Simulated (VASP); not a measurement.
# TaN (Fm-3m) in VASP: a series of runs

The runs below take TaN through single point, relaxation of cell and atoms, with LDA.

All numbers are computed with VASP 6.6.1; they aren't measurements. Logs are shortened: lines on timing, memory, paths and dates and some standing lists are left out, and cuts for length are marked.

## Step 1: The cell of the first run

The structure is cubic, space group Fm-3m (No. 225). Conventional cell: a = 4.274 Å, b = 4.274 Å, c = 4.274 Å, α = 90.00°, β = 90.00°, γ = 90.00°. Ta (site symmetry m-3m) has 6 N at 2.14 Å within 2.8 Å. N (site symmetry m-3m) has 6 Ta at 2.14 Å within 2.8 Å.

## Step 2: Single point, LDA

File INCAR:

```
ALGO = Normal
EDIFF = 1E-6
ENCUT = 600
GGA = CA
GGA_COMPAT = F
ISIF = 2
ISMEAR = -1
LASPH = T
LCHARG = T
LELF = T
LREAL = F
LVHAR = T
LWAVE = F
NBANDS = 15
NELM = 120
PREC = Accurate
SIGMA = 0.15
```

File KPOINTS:

```
k-points
0
Gamma
  16 16 16
```

File POSCAR:

```
TaN
1.0
    0.0000000000      2.1370986515      2.1370986515
    2.1370986515      0.0000000000      2.1370986515
    2.1370986515      2.1370986515      0.0000000000
Ta N
1 1
Direct
    0.5000000000      0.5000000000      0.5000000000
    0.0000000000      0.0000000000      0.0000000000
```

Potentials or basis: VASP PAW LDA potentials, release 64 (Ta_pv, N).

Command:

```bash
> cat potpaw_LDA.64/Ta_pv/POTCAR potpaw_LDA.64/N/POTCAR > POTCAR
> mpirun -np 1 vasp_std > vasp.out
```

OUTCAR:

```text
EDIFF = 1E-6
   ENCUT = 600
   GGA = CA
   ISIF = 2
   ISMEAR = -1
   LASPH = T
   LREAL = F
   NELM = 120
   PREC = Accurate

 ion  position               nearest neighbor table
   1  0.500  0.500  0.500-   2 2.14   2 2.14   2 2.14   2 2.14   2 2.14   2 2.14
   2  0.000  0.000  0.000-   1 2.14   1 2.14   1 2.14   1 2.14   1 2.14   1 2.14

  LATTYP: Found a face centered cubic cell.
 ALAT       =     4.2741973030

  Lattice vectors:

 A1 = (   0.0000000000,   2.1370986515,   2.1370986515)
 A2 = (   2.1370986515,   0.0000000000,   2.1370986515)
 A3 = (   2.1370986515,   2.1370986515,   0.0000000000)

Analysis of symmetry for initial positions (statically):
=====================================================================
 Subroutine PRICEL returns:
 Original cell was already a primitive cell.

 Routine SETGRP: Setting up the symmetry group for a
 face centered cubic supercell.

 Subroutine GETGRP returns: Found 48 space group operations
 (whereof 48 operations were pure point group operations)
 out of a pool of 48 trial point group operations.

The static configuration has the point symmetry O_h .

Analysis of symmetry for dynamics (positions and initial velocities):
=====================================================================
 Subroutine PRICEL returns:
 Original cell was already a primitive cell.

 Routine SETGRP: Setting up the symmetry group for a
 face centered cubic supercell.

 Subroutine GETGRP returns: Found 48 space group operations
 (whereof 48 operations were pure point group operations)
 out of a pool of 48 trial point group operations.

The dynamic configuration has the point symmetry O_h .

 Subroutine INISYM returns: Found 48 space group operations
 (whereof 48 operations are pure point group operations),
 and found     1 'primitive' translations

----------------------------------------------------------------------------------------

                                     Primitive cell

  volume of cell :      19.5211

  direct lattice vectors                    reciprocal lattice vectors
     0.000000000  2.137098652  2.137098652    -0.233962059  0.233962059  0.233962059
     2.137098652  0.000000000  2.137098652     0.233962059 -0.233962059  0.233962059
     2.137098652  2.137098652  0.000000000     0.233962059  0.233962059 -0.233962059

  length of vectors
     3.022313897  3.022313897  3.022313897     0.405234173  0.405234173  0.405234173

  position of ions in fractional coordinates (direct lattice)
     0.500000000  0.500000000  0.500000000
     0.000000000  0.000000000  0.000000000

  ion indices of the primitive-cell ions
   primitive index   ion index
                 1           1
                 2           2

----------------------------------------------------------------------------------------

 KPOINTS: k-points

Automatic generation of k-mesh.
 Grid dimensions read from file:
 generate k-points for:   16   16   16

 Generating k-lattice:

  Cartesian coordinates                     Fractional coordinates (reciprocal lattice)
    -0.014622629  0.014622629  0.014622629     0.062500000  0.000000000  0.000000000
     0.014622629 -0.014622629  0.014622629     0.000000000  0.062500000  0.000000000
     0.014622629  0.014622629 -0.014622629     0.000000000  0.000000000  0.062500000

  Length of vectors
     0.025327136  0.025327136  0.025327136

  Shift w.r.t. Gamma in fractional coordinates (k-lattice)
     0.000000000  0.000000000  0.000000000

 Subroutine IBZKPT returns following result:
 ===========================================

 Found    145 irreducible k-points:

 Following reciprocal coordinates:
            Coordinates               Weight
  0.000000  0.000000  0.000000      1.000000
  0.062500  0.000000  0.000000      8.000000
  0.125000  0.000000  0.000000      8.000000
  0.187500  0.000000  0.000000      8.000000
  0.250000  0.000000  0.000000      8.000000
  0.312500  0.000000  0.000000      8.000000
[... 16 lines left out ...]
 -0.125000  0.062500  0.000000     24.000000
 -0.062500  0.062500  0.000000     12.000000
 [... further k-points ...]
   k-points           NKPTS =    145   k-points in BZ     NKDIM =    145   number of bands    NBANDS=     15
   number of dos      NEDOS =    301   number of ions     NIONS =      2
   total plane-waves  NPLWV =  13824
   dimension x,y,z NGX =    24 NGY =   24 NGZ =   24
   dimension x,y,z NGXF=    48 NGYF=   48 NGZF=   48
   ions per type =               1   1
   NGX,Y,Z   is equivalent  to a cutoff of  13.20, 13.20, 13.20 a.u.
   NGXF,Y,Z  is equivalent  to a cutoff of  26.40, 26.40, 26.40 a.u.
 SYSTEM =  unknown system
   PREC   = accura    normal or accurate (medium, high low for compatibility)
   ISTART =      0    job   : 0-new  1-cont  2-samecut
   ICHARG =      2    charge: 1-file 2-atom 10-const
   ISPIN  =      1    spin polarized calculation?
   LNONCOLLINEAR =      F non collinear calculations
   LSORBIT =      F    spin-orbit coupling
   LASPH  =      T    aspherical Exc in radial PAW
   ENCUT  =  600.0 eV  44.10 Ry    6.64 a.u.   6.04  6.04  6.04*2*pi/ulx,y,z
   NELM   =    120;   NELMIN=  2; NELMDL= -5     # of ELM steps
   EDIFF  = 0.1E-05   stopping-criterion for ELM
   LREAL  =      F    real-space projection
   EDIFFG = 0.1E-04   stopping-criterion for IOM
   NSW    =      0    number of steps for IOM
   IBRION =     -1    ionic relax: 0-MD 1-quasi-New 2-CG
   NFREE  =      0    steps in history (QN), initial steepest desc. (CG)
   ISIF   =      2    stress and relaxation
   ISYM   =      2    0-nonsym 1-usesym 2-fastsym
   POTIM  = 0.5000    time-step for ionic-motion
   TEBEG  =    0.0;   TEEND  =   0.0 temperature during run
   PSTRESS=    0.0 pullay stress
   NELECT =      16.0000    total number of electrons
   NUPDOWN=      -1.0000    fix difference up-down
   EMIN   =  10.00;   EMAX   =-10.00  energy-range for DOS
   EFERMI =   0.00;   METHOD = LEGACY
   ISMEAR =    -1;   SIGMA  =   0.15  broadening in eV -4-tet -1-fermi 0-gaus
   EFERMI_NEDOS =   21; number of points for ismear=-14 and -15
   IALGO  =     38    algorithm
   IMIX   =      4    mixing-type and parameters
     AMIX     =   0.40;   BMIX     =  1.00
     AMIX_MAG =   1.60;   BMIX_MAG =  1.00
  volume/ion in A,a.u.               =       9.76        65.87
  Fermi-wavevector in a.u.,A,eV,Ry     =   1.532076  2.895203 31.936361  2.347256
  Thomas-Fermi vector in A             =   2.639332
   LORBIT       =      0    0 simple, 1 ext, 2 COOP (PROOUT), +10 PAW based schemes
   GGA     = CA    functional components
   LHFCALC =     F    Hartree Fock is set to
   AEXX    =    0.0000 exact exchange contribution
   IVDW    =     0    specifies the selected vdW correction
   LEPSILON=     F    determine dielectric tensor
   LRPA    =     F    only Hartree local field effects (RPA)
 non-spin polarized calculation
  energy-cutoff  :      600.00
  volume of cell :       19.52
 maximum number of plane-waves:       666
   NGX = 13   NGY = 13   NGZ = 13

 number of electron      15.9999998 magnetization

 Free energy of the ion-electron system (eV)
  ---------------------------------------------------
  ext. energy  EPLUGINS =         0.00000000
  ---------------------------------------------------
  free energy    TOTEN  =       -24.09332597 eV

  energy without entropy =      -24.03721449  energy(sigma->0) =      -24.06527023

 E-fermi :  10.4043     XC(G=0): -14.1306

 val. band max:       10.3864507633   @ k =  -0.3125   0.3750   0.1875
 cond. band min:      10.4048746635   @ k =  -0.3125   0.3125   0.1250
 fundamental gap:      0.0184239002
 Fermi energy:        10.4043276238

 k-point     1 :       0.0000    0.0000    0.0000
  band No.  band energies     occupation
      1     -24.9818      2.00000
      2     -24.9818      2.00000
      3     -24.9818      2.00000
      4      -8.9040      2.00000
      5       6.3988      2.00000
      6       6.3988      2.00000
      7       6.3988      2.00000
      8       8.0275      2.00000
      9       8.0275      2.00000
     10       8.0275      2.00000
     11      10.4303      0.91362
     12      10.4303      0.91362
     13      12.9256      0.00000
     14      19.9202      0.00000
     15      22.0145      0.00000

 k-point     2 :       0.0625    0.0000    0.0000
  band No.  band energies     occupation
      1     -25.0324      2.00000
      2     -24.9860      2.00000
      3     -24.9860      2.00000
      4      -8.7884      2.00000
      5       5.8506      2.00000
      6       6.0020      2.00000
      7       6.0020      2.00000
      8       8.2072      2.00000
      9       8.2072      2.00000
     10       8.3046      2.00000
     11      10.8822      0.07941
     12      10.8822      0.07941
     13      13.1974      0.00000
     14      20.2500      0.00000
     15      22.0144      0.00000

 k-point     3 :       0.1250    0.0000    0.0000
  band No.  band energies     occupation
      1     -25.1739      2.00000
      2     -24.9981      2.00000
      3     -24.9981      2.00000
      4      -8.4560      2.00000
      5       4.7618      2.00000
      6       5.2028      2.00000
      7       5.2028      2.00000
      8       8.6159      1.99999
      9       8.6159      1.99999
     10       8.7125      1.99997
     11      11.9641      0.00006
     12      11.9641      0.00006
     13      13.9035      0.00000
     14      21.1695      0.00000
     15      22.0141      0.00000

 k-point     4 :       0.1875    0.0000    0.0000
  band No.  band energies     occupation
      1     -25.3789      2.00000
      2     -25.0161      2.00000
      3     -25.0161      2.00000
      4      -7.9454      2.00000
      5       3.5464      2.00000
      6       4.3659      2.00000
      7       4.3659      2.00000
      8       9.1146      1.99963
      9       9.2014      1.99934
     10       9.2014      1.99934
     11      13.3237      0.00000
     12      13.3237      0.00000
     13      14.8081      0.00000
     14      22.0128      0.00000
     15      22.4496      0.00000
[... 307 lines left out ...]
 k-point    22 :      -0.1875    0.0625    0.0000
  band No.  band energies     occupation
      1     -25.4633      2.00000
      2     -25.0701      2.00000
      3     -25.0067      2.00000
      4      -7.6791      2.00000
      5       2.9413      2.00000
      6       3.8240      2.00000
      7       4.3848      2.00000
      8       9.1074      1.99965
      9       9.1729      1.99946
     10      10.2311      1.52080
     11      12.8579      0.00000
     12      14.6233      0.00000
     13      15.4478      0.00000
     14      22.0124      0.00000
     15      23.0828      0.00000

 k-point    23 :      -0.1250    0.0625    0.0000
  band No.  band energies     occupation
      1     -25.2555      2.00000
      2     -25.0422      2.00000
      3     -24.9913      2.00000
      4      -8.2182      2.00000
      5       4.0607      2.00000
      6       4.5804      2.00000
      7       5.1302      2.00000
      8       8.5494      1.99999
      9       8.8365      1.99994
     10       9.4830      1.99571
     11      11.6882      0.00038
     12      13.1958      0.00000
     13      14.5087      0.00000
     14      21.8194      0.00000
     15      22.0139      0.00000

 k-point    24 :      -0.0625    0.0625    0.0000
  band No.  band energies     occupation
      1     -25.1022      2.00000
      2     -25.0127      2.00000
      3     -24.9840      2.00000
      4      -8.6029      2.00000
      5       5.1094      2.00000
      6       5.3781      2.00000
      7       5.7691      2.00000
      8       8.2205      2.00000
      9       8.4955      1.99999
     10       8.8311      1.99994
     11      10.9649      0.04654
     12      11.8888      0.00010
     13      13.6629      0.00000
     14      20.7748      0.00000
     15      22.0143      0.00000

 [... further k-points ...]

------------------------ aborting loop because EDIFF is reached ----------------------------------------

  FORCE on cell =-STRESS in cart. coord.  units (eV):
  Direction    XX          YY          ZZ          XY          YZ          ZX
  --------------------------------------------------------------------------------------
  -------------------------------------------------------------------------------------
  Total        2.9840545      2.9840545      2.9840545      0.0000000      0.0000000      0.0000000
  in kB      244.9140055    244.9140055    244.9140055      0.0000000      0.0000000      0.0000000
  external PRESSURE =     244.9140055 kB  Pullay stress =       0.0000000 kB

 VOLUME and BASIS-vectors are now :
 -----------------------------------------------------------------------------
  energy-cutoff  :      600.00
  volume of cell :       19.52
      direct lattice vectors                 reciprocal lattice vectors
     0.000000000  2.137098652  2.137098652    -0.233962059  0.233962059  0.233962059
     2.137098652  0.000000000  2.137098652     0.233962059 -0.233962059  0.233962059
     2.137098652  2.137098652  0.000000000     0.233962059  0.233962059 -0.233962059

 POSITION                                       TOTAL-FORCE (eV/Angst)
 -----------------------------------------------------------------------------------
      2.13710      2.13710      2.13710         0.000000      0.000000      0.000000
      0.00000      0.00000      0.00000        -0.000000     -0.000000     -0.000000
 -----------------------------------------------------------------------------------
    total drift:                                0.000000     -0.000000     -0.000000

  FREE ENERGIE OF THE ION-ELECTRON SYSTEM (eV)
  ---------------------------------------------------
  free  energy   TOTEN  =       -24.0933259718 eV

  energy  without entropy=      -24.0372144888  energy(sigma->0) =      -24.06527023
```

Run time: 32 s. Hardware: 1 thread of Intel Xeon 8481C, shared host; peak memory 0.17 GiB.

Results:

- Free energy: -24.0933 eV
- Pressure: 24.5 GPa
- Band gap on the k mesh: zero (bands 8 and 9 overlap by 4.54 eV)

Caveat: the cell stands under pressure; spin-orbit coupling is left out, which moves the levels of the heavy elements.

## Step 3: Relaxation of cell and atoms, LDA, target pressure 11 GPa, at which the enthalpy is minimised

This run uses another cell than the first one, of 10.15 Å³/atom.

File INCAR:

```
PREC     = Accurate       # precision mode
ENCUT    = 600            # plane-wave cutoff, eV
EDIFF    = 1E-7           # SCF threshold, eV
ISMEAR   = -1             # smearing method
SIGMA    = 0.15           # smearing width, eV
LREAL    = False          # projectors in reciprocal space
LASPH    = True           # aspherical terms in the spheres
NELM     = 120            # most SCF steps
ALGO     = Normal         # electronic algorithm
ISIF     = 3              # what is computed and relaxed
LWAVE    = False          # write WAVECAR
LCHARG   = False          # write CHGCAR
GGA      = CA             # functional
IBRION   = 2              # ionic algorithm
NSW      = 80             # ionic steps
EDIFFG   = -0.001         # ionic threshold
PSTRESS  = 110.0        
GGA_COMPAT= False        
NELMIN   = 4
```

File KPOINTS:

```
Automatic mesh
0
Gamma
  16 16 16
```

File POSCAR:

```
TaN
1.0
    0.0000000000      2.1653353854      2.1653353854
    2.1653353854      0.0000000000      2.1653353854
    2.1653353854      2.1653353854      0.0000000000
Ta N
1 1
Direct
    0.5000000000      0.5000000000      0.5000000000
    0.0000000000      0.0000000000      0.0000000000
```

Potentials or basis: VASP PAW LDA potentials, release 64 (Ta_pv, N).

Command:

```bash
> cat potpaw_LDA.64/Ta_pv/POTCAR potpaw_LDA.64/N/POTCAR > POTCAR
> mpirun -np 1 vasp_std > vasp.out
```

Wall time 63 s (1 thread of Intel Xeon 8481C, shared host); peak memory 0.18 GiB.

The run converged. Its results:

```yaml
Free_energy: -24.1595 eV
Relaxed_volume: 10.06 Å³/atom
Relaxed_cell: a = 3.053 Å, b = 3.053 Å, c = 3.053 Å, α = 60.00°, β = 60.00°, γ = 60.00°
Space_group_after_relaxing_to_0.1_Å: Fm-3m (No. 225)
Energy_change_on_relaxing_the_run_minimises_the_enthalpy: +5.4 meV/atom
Ionic_steps: 6
Pressure_after_relaxing: 11.0 GPa
Band_gap_on_the_k_mesh: zero (bands 8 and 9 overlap by 4.35 eV)
```

The path:
```csv
step,energy change (eV),largest force (eV/Å),pressure (GPa),volume (Å³)
1,0.0000,0.0000,7.12,20.31
2,0.0656,0.0000,22.80,19.59
3,0.0106,0.0000,10.96,20.12
4,0.0109,0.0000,11.04,20.11
5,0.0104,0.0000,10.92,20.12
6,0.0107,0.0000,11.00,20.12
```

Final structure:
```yaml
crystal:
  lattice:
    - [0.00000, 2.15857, 2.15857]
    - [2.15857, 0.00000, 2.15857]
    - [2.15857, 2.15857, 0.00000]
  atoms:
    - { symbol: Ta, position: [0.50000, 0.50000, 0.50000] }
    - { symbol: N, position: [0.00000, 0.00000, 0.00000] }
```

Levels at points of the mesh, in eV from the Fermi level:
```tsv
k point	band 6	band 7	band 8	band 9	band 10	band 11
(0.00, 0.00, 0.00)	-3.92	-3.92	-2.28	-2.28	-2.28	0.02
(0.50, 0.00, 0.00)	-7.97	-7.97	2.07	2.07	2.19	4.15
(0.50, 0.50, 0.00)	-5.86	-4.68	-4.68	2.25	3.87	3.87
```

Caveat: the cell is relaxed towards a set pressure, so the run minimises the enthalpy, not the energy; the highest band is partly filled, so the run has too few bands; spin-orbit coupling is left out, which moves the levels of the heavy elements.

(Continued in part 2 of 2.)
